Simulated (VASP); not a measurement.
# Te (Pm-3m) in VASP: further runs

Te is run at these levels: r2SCAN; tasks: relaxation of cell and atoms, single point.

All numbers are computed with VASP 6.6.1; they aren't measurements. Logs are shortened: lines on timing, memory, paths and dates and some standing lists are left out, and cuts for length are marked.

**1. The cell of the first run**

It takes space group Pm-3m (No. 221, cubic). Conventional cell: a = 3.146 Å, b = 3.146 Å, c = 3.146 Å, α = 90.00°, β = 90.00°, γ = 90.00°. Te (site symmetry m-3m) has 6 Te at 3.15 Å within 4.1 Å.

This isn't the form of Te at room conditions, which is trigonal, of chains.

**2. Relaxation of cell and atoms, r2SCAN**

Input file POSCAR:

```
Te
1.0
    3.1462212359      0.0000000000      0.0000000000
    0.0000000000      3.1462212359      0.0000000000
    0.0000000000      0.0000000000      3.1462212359
Te
1
Direct
    0.0000000000      0.0000000000      0.0000000000
```

Input file INCAR.step1:

```
SYSTEM = Te
  PREC = Accurate
  ENCUT = 600
  ISMEAR = -1
  SIGMA = 0.1
  LREAL = .False.
  LASPH = .True.
  NELM = 80
  GGA = PE
  ALGO = Normal
  EDIFF = 1E-4
  LWAVE = .True.
  LCHARG = .False.
```

Input file INCAR.step2:

```
SYSTEM = Te
  PREC = Accurate
  ENCUT = 600
  EDIFF = 1E-6
  ISMEAR = -1
  SIGMA = 0.1
  LREAL = .False.
  LASPH = .True.
  NELM = 80
  ALGO = Normal
  ISIF = 3
  LWAVE = .False.
  LCHARG = .False.
  METAGGA = R2SCAN
  LMIXTAU = .True.
  IBRION = 2
  NSW = 80
  EDIFFG = -0.01
  ISTART = 1
```

Input file KPOINTS:

```
regular mesh
0
Gamma
  10 10 10
  0 0 0
```

Potentials or basis: VASP PAW PBE potentials, release 64 (Te).

The run is started by

```console
$ cat potpaw_PBE.64/Te/POTCAR > POTCAR
$ cp INCAR.step1 INCAR
$ mpirun -np 1 vasp_std > vasp.out
$ cp INCAR.step2 INCAR
$ mpirun -np 1 vasp_std > vasp.out
```

OUTCAR:

```text
SYSTEM = Te
   PREC = Accurate
   ENCUT = 600
   EDIFF = 1E-6
   ISMEAR = -1
   LREAL = .False.
   LASPH = .True.
   NELM = 80
   ISIF = 3
   METAGGA = R2SCAN
   IBRION = 2
   NSW = 80
   EDIFFG = -0.01
   ISTART = 1

 ion  position               nearest neighbor table
   1  0.000  0.000  0.000-

  LATTYP: Found a simple cubic cell.
 ALAT       =     3.1462212359

  Lattice vectors:

 A1 = (   3.1462212359,   0.0000000000,   0.0000000000)
 A2 = (   0.0000000000,   3.1462212359,   0.0000000000)
 A3 = (   0.0000000000,   0.0000000000,   3.1462212359)

Analysis of symmetry for initial positions (statically):
=====================================================================
 Subroutine PRICEL returns:
 Original cell was already a primitive cell.

 Routine SETGRP: Setting up the symmetry group for a
 simple cubic supercell.

 Subroutine GETGRP returns: Found 48 space group operations
 (whereof 48 operations were pure point group operations)
 out of a pool of 48 trial point group operations.

The static configuration has the point symmetry O_h .

Analysis of symmetry for dynamics (positions and initial velocities):
=====================================================================
 Subroutine PRICEL returns:
 Original cell was already a primitive cell.

 Routine SETGRP: Setting up the symmetry group for a
 simple cubic supercell.

 Subroutine GETGRP returns: Found 48 space group operations
 (whereof 48 operations were pure point group operations)
 out of a pool of 48 trial point group operations.

The dynamic configuration has the point symmetry O_h .

 Subroutine INISYM returns: Found 48 space group operations
 (whereof 48 operations are pure point group operations),
 and found     1 'primitive' translations

----------------------------------------------------------------------------------------

                                     Primitive cell

  volume of cell :      31.1435

  direct lattice vectors                    reciprocal lattice vectors
     3.146221236  0.000000000  0.000000000     0.317841603  0.000000000  0.000000000
     0.000000000  3.146221236  0.000000000     0.000000000  0.317841603  0.000000000
     0.000000000  0.000000000  3.146221236     0.000000000  0.000000000  0.317841603

  length of vectors
     3.146221236  3.146221236  3.146221236     0.317841603  0.317841603  0.317841603

[... 85 lines left out ...]
   ISYM   =      2    0-nonsym 1-usesym 2-fastsym
   POTIM  = 0.5000    time-step for ionic-motion
   TEBEG  =    0.0;   TEEND  =   0.0 temperature during run
   PSTRESS=    0.0 pullay stress
   NELECT =       6.0000    total number of electrons
   NUPDOWN=      -1.0000    fix difference up-down
   EMIN   =  10.00;   EMAX   =-10.00  energy-range for DOS
   EFERMI =   0.00;   METHOD = LEGACY
   ISMEAR =    -1;   SIGMA  =   0.10  broadening in eV -4-tet -1-fermi 0-gaus
   EFERMI_NEDOS =   21; number of points for ismear=-14 and -15
   IALGO  =     38    algorithm
   IMIX   =      4    mixing-type and parameters
     AMIX     =   0.40;   BMIX     =  1.00
     AMIX_MAG =   1.60;   BMIX_MAG =  1.00
  volume/ion in A,a.u.               =      31.14       210.17
  Fermi-wavevector in a.u.,A,eV,Ry     =   0.945517  1.786768 12.163640  0.894002
  Thomas-Fermi vector in A             =   2.073426
   LORBIT       =      0    0 simple, 1 ext, 2 COOP (PROOUT), +10 PAW based schemes
   METAGGA = R2SCAN    functional components
   LHFCALC =     F    Hartree Fock is set to
   AEXX    =    0.0000 exact exchange contribution
   IVDW    =     0    specifies the selected vdW correction
   LEPSILON=     F    determine dielectric tensor
   LRPA    =     F    only Hartree local field effects (RPA)
 conjugate gradient relaxation of ions
 non-spin polarized calculation
  energy-cutoff  :      600.00
  volume of cell :       31.14
 maximum number of plane-waves:      1064
 NGX is ok and might be reduce to    28

--------------------------------------- Ionic step        1  -------------------------------------------

 number of electron       5.9999999 magnetization

 Free energy of the ion-electron system (eV)
  ---------------------------------------------------
  ext. energy  EPLUGINS =         0.00000000
  ---------------------------------------------------
  free energy    TOTEN  =       -25.33816556 eV

  energy without entropy =      -25.32019266  energy(sigma->0) =      -25.32917911

------------------------ aborting loop because EDIFF is reached ----------------------------------------

  FORCE on cell =-STRESS in cart. coord.  units (eV):
  Direction    XX          YY          ZZ          XY          YZ          ZX
  --------------------------------------------------------------------------------------
  -------------------------------------------------------------------------------------
  Total        0.4559162      0.4559162      0.4559162     -0.0000000     -0.0000000     -0.0000000
  in kB       23.4545896     23.4545896     23.4545896     -0.0000000     -0.0000000     -0.0000000
  external PRESSURE =      23.4545896 kB  Pullay stress =       0.0000000 kB
[... 57 lines left out ...]
--------------------------------------- Ionic step        3  -------------------------------------------

 number of electron       6.0000000 magnetization

 Free energy of the ion-electron system (eV)
  ---------------------------------------------------
  ext. energy  EPLUGINS =         0.00000000
  ---------------------------------------------------
  free energy    TOTEN  =       -25.34708332 eV

  energy without entropy =      -25.32831142  energy(sigma->0) =      -25.33769737

 E-fermi :   6.5193     XC(G=0):  -9.7886

 val. band max:        6.4746112917   @ k =   0.1000   0.1000   0.0000
 cond. band min:       6.5761314783   @ k =   0.5000   0.2000   0.2000
 fundamental gap:      0.1015201866
 Fermi energy:         6.5192903846

 k-point     1 :       0.0000    0.0000    0.0000
  band No.  band energies     occupation
      1      -7.8381      2.00000
      2       7.7018      0.00001
      3       7.7018      0.00001
      4       7.7018      0.00001
      5      12.8028      0.00000
      6      12.8028      0.00000
      7      13.7046      0.00000
[... 221 lines left out ...]
 k-point    24 :       0.3000    0.1000    0.1000
  band No.  band energies     occupation
      1      -6.5573      2.00000
      2       2.4330      2.00000
      3       7.3588      0.00045
      4       7.5502      0.00007
      5      15.4002      0.00000
      6      15.4046      0.00000
      7      17.4004      0.00000

 [... further k-points ...]
[... 5 lines left out ...]
  --------------------------------------------------------------------------------------
  -------------------------------------------------------------------------------------
  Total        0.0002371      0.0002371      0.0002371      0.0000000      0.0000000     -0.0000000
  in kB        0.0117228      0.0117228      0.0117228      0.0000000      0.0000000     -0.0000000
  external PRESSURE =       0.0117228 kB  Pullay stress =       0.0000000 kB
[... 16 lines left out ...]
  FREE ENERGIE OF THE ION-ELECTRON SYSTEM (eV)
  ---------------------------------------------------
  free  energy   TOTEN  =       -25.3470833183 eV

  energy  without entropy=      -25.3283114232  energy(sigma->0) =      -25.33769737

 reached required accuracy - stopping structural energy minimisation
```

OSZICAR.step1:

```text
N       E                     dE             d eps       ncg     rms          rms(c)
DAV:   1     0.138748821311E+02    0.13875E+02   -0.25934E+03   784   0.738E+02
DAV:   2    -0.271605679904E+01   -0.16591E+02   -0.15762E+02  1043   0.801E+01
DAV:   3    -0.309225424912E+01   -0.37620E+00   -0.37542E+00   952   0.138E+01
DAV:   4    -0.309432017192E+01   -0.20659E-02   -0.20658E-02  1162   0.125E+00
DAV:   5    -0.309433463353E+01   -0.14462E-04   -0.14461E-04  1022   0.749E-02    0.813E+00
DAV:   6    -0.309720242815E+01   -0.28678E-02   -0.56678E-04  1064   0.230E-01    0.495E+00
DAV:   7    -0.309920081712E+01   -0.19984E-02   -0.14243E-03   875   0.358E-01    0.707E-02
DAV:   8    -0.309924996484E+01   -0.49148E-04   -0.34136E-05  1029   0.484E-02
   1 F= -.30992500E+01 E0= -.30899642E+01  d E =-.185716E-01
```

Wall time 2 min (1 thread of AMD EPYC 7R13 (Zen 3), shared host); peak memory 0.15 GiB.

Results:

- Free energy: -25.3471 eV
- Relaxed volume: 32.41 Å³/atom
- Relaxed cell: a = 3.188 Å, b = 3.188 Å, c = 3.188 Å, α = 90.00°, β = 90.00°, γ = 90.00°
- Space group after relaxing (to 0.1 Å): Pm-3m (No. 221)
- Energy gained by relaxing: 8.9 meV/atom
- Ionic steps: 3
- Pressure after relaxing: 0.0 GPa
- Band gap on the k mesh: zero (bands 3 and 4 overlap by 5.96 eV)

The path:
```tsv
step	energy change (eV)	largest force (eV/Å)	pressure (GPa)	volume (Å³)
1	0.0000	0.0000	2.35	31.14
2	-0.0055	0.0000	-1.27	33.24
3	-0.0089	0.0000	0.00	32.41
```

Final structure:
```yaml
crystal:
  lattice:
    - [3.18831, 0.00000, 0.00000]
    - [0.00000, 3.18831, 0.00000]
    - [0.00000, 0.00000, 3.18831]
  atoms:
    - { symbol: Te, position: [0.00000, 0.00000, 0.00000] }
```

Caveat: the PAW data sets were made with another functional, which shifts forces and pressure a little; spin-orbit coupling is left out, which moves the levels of the heavy elements.

**3. Single point, r2SCAN**

This run uses another cell than the first one, of 32.43 Å³/atom.

Input file POSCAR:

```
Te
1.0
    3.1890901194      0.0000000000      0.0000000000
    0.0000000000      3.1890901194      0.0000000000
    0.0000000000      0.0000000000      3.1890901194
Te
1
Direct
    0.0000000000      0.0000000000      0.0000000000
```

Input file INCAR.step1:

```
SYSTEM = Te
ALGO = Normal
EDIFF = 1E-5
ENCUT = 550
GGA = PE
GGA_COMPAT = .False.
ISMEAR = -1
LASPH = .True.
LCHARG = .False.
LREAL = .False.
LWAVE = .True.
NBANDS = 9
NELM = 120
PREC = Accurate
SIGMA = 0.1
```

Input file INCAR.step2:

```
SYSTEM = Te
ALGO = Normal
EDIFF = 1E-6
ENCUT = 550
GGA_COMPAT = .False.
ISIF = 2
ISMEAR = -1
ISTART = 1
LASPH = .True.
LCHARG = .False.
LMIXTAU = .True.
LREAL = .False.
LWAVE = .False.
METAGGA = R2SCAN
NBANDS = 9
NELM = 120
PREC = Accurate
SIGMA = 0.1
```

Input file KPOINTS:

```
k-points
0
Gamma
  5 5 5
  0 0 0
```

Potentials or basis: VASP PAW PBE potentials, release 64 (Te).

The run is started by

```console
$ cat potpaw_PBE.64/Te/POTCAR > POTCAR
$ cp INCAR.step1 INCAR
$ mpirun -np 1 vasp_std > vasp.out
$ cp INCAR.step2 INCAR
$ mpirun -np 1 vasp_std > vasp.out
```

It took 20 s on 1 thread of Intel Xeon 8481C, shared host; peak memory 0.14 GiB.

Results (log left out):

```yaml
Free_energy: -25.1809 eV
Pressure: -1.0 GPa
Band_gap_on_the_k_mesh: zero (bands 3 and 4 overlap by 5.31 eV)
```

Levels at points of the mesh, in eV from the Fermi level:
| k point | band 1 | band 2 | band 3 | band 4 | band 5 | band 6 |
| --- | --- | --- | --- | --- | --- | --- |
| (0.00, 0.00, 0.00) | -13.91 | 1.62 | 1.62 | 1.62 | 6.73 | 6.73 |

Caveat: the k points lie up to 0.39 Å⁻¹ apart, too coarse for converged energies and pressures of a metal; the PAW data sets were made with another functional, which shifts forces and pressure a little; spin-orbit coupling is left out, which moves the levels of the heavy elements.

**4. Single point, r2SCAN, non-collinear spin, zero start, spin-orbit coupling**

This run uses another cell than the first one, of 32.43 Å³/atom.

POSCAR is that of step 3.

Input file INCAR.step1:

```
SYSTEM = Te
PREC     = Accurate       ! precision mode
ENCUT    = 550            ! plane-wave cutoff, eV
ISMEAR   = -1             ! smearing method
SIGMA    = 0.1            ! smearing width, eV
LREAL    = .False.        ! projectors in reciprocal space
LASPH    = .True.         ! aspherical terms in the spheres
NELM     = 200            ! most SCF steps
MAGMOM   = 0 0 0          ! initial moments
LSORBIT  = .True.         ! spin-orbit coupling
GGA_COMPAT= .False.      
NBANDS   = 17             ! bands
GGA      = PE             ! functional
ALGO     = Normal         ! electronic algorithm
EDIFF    = 1E-5           ! SCF threshold, eV
LWAVE    = .True.         ! write WAVECAR
LCHARG   = .False.        ! write CHGCAR
```

Input file INCAR.step2:

```
SYSTEM = Te
PREC     = Accurate       ! precision mode
ENCUT    = 550            ! plane-wave cutoff, eV
EDIFF    = 1E-6           ! SCF threshold, eV
ISMEAR   = -1             ! smearing method
SIGMA    = 0.1            ! smearing width, eV
LREAL    = .False.        ! projectors in reciprocal space
LASPH    = .True.         ! aspherical terms in the spheres
NELM     = 200            ! most SCF steps
ALGO     = Normal         ! electronic algorithm
ISIF     = 2              ! what is computed and relaxed
LWAVE    = .False.        ! write WAVECAR
LCHARG   = .True.         ! write CHGCAR
MAGMOM   = 0 0 0          ! initial moments
LORBIT   = 11             ! projections on sites
LSORBIT  = .True.         ! spin-orbit coupling
GGA_COMPAT= .False.      
LORBMOM  = .True.       
METAGGA  = R2SCAN         ! meta-GGA
LMIXTAU  = .True.       
LVHAR    = .True.       
NBANDS   = 17             ! bands
ISTART   = 1
```

Input file KPOINTS:

```
Automatic mesh
0
Gamma
  10 10 10
  0 0 0
```

The run is started by

```console
$ cat potpaw_PBE.64/Te/POTCAR > POTCAR
$ cp INCAR.step1 INCAR
$ mpirun -np 1 vasp_ncl > vasp.out
$ cp INCAR.step2 INCAR
$ mpirun -np 1 vasp_ncl > vasp.out
```

Run time: 2.5 min. Hardware: 1 thread of Intel Xeon 8481C, shared host; peak memory 0.24 GiB.

The run converged. Its results:

| Quantity | Value |
| --- | --- |
| Free energy | -25.4677 eV |
| Pressure | 0.3 GPa |
| Net moment | 0.00 μB per cell |
| Valence electrons inside the program's atomic spheres | Te 3.29 |

Moments on the atoms (μB; x, y, z):
```
Te  0.00 0.00 0.00
```

Caveat: the PAW data sets were made with another functional, which shifts forces and pressure a little.

**5. Summary**

| task | spin | cell | k mesh | cutoff (eV) | gap on the mesh (eV) | pressure (GPa) |
| --- | --- | --- | --- | --- | --- | --- |
| relaxation of cell and atoms | off | relaxed from a = 3.146 Å, 1 atom | 10 × 10 × 10 | 600 | none | 0.0 |
| single point | off | a = 3.189 Å, 1 atom | 5 × 5 × 5 | 550 | none | -1.0 |
| single point | non-collinear, zero start, SOC | a = 3.189 Å, 1 atom | 10 × 10 × 10 | 550 | - | 0.3 |

Alike in all rows: level r2SCAN; potentials or basis VASP PAW PBE potentials, release 64 (Te); smearing fermi-dirac 0.1 eV.

Caveats: some runs use coarse meshes; the PAW data sets were made with another functional, which shifts forces and pressure a little; spin-orbit coupling is left out, which moves the levels of the heavy elements (at least some runs).

Absolute energies hang on the potentials; compare differences alone.

The gap in the log of VASP goes by the Fermi energy; the results here count the filled bands.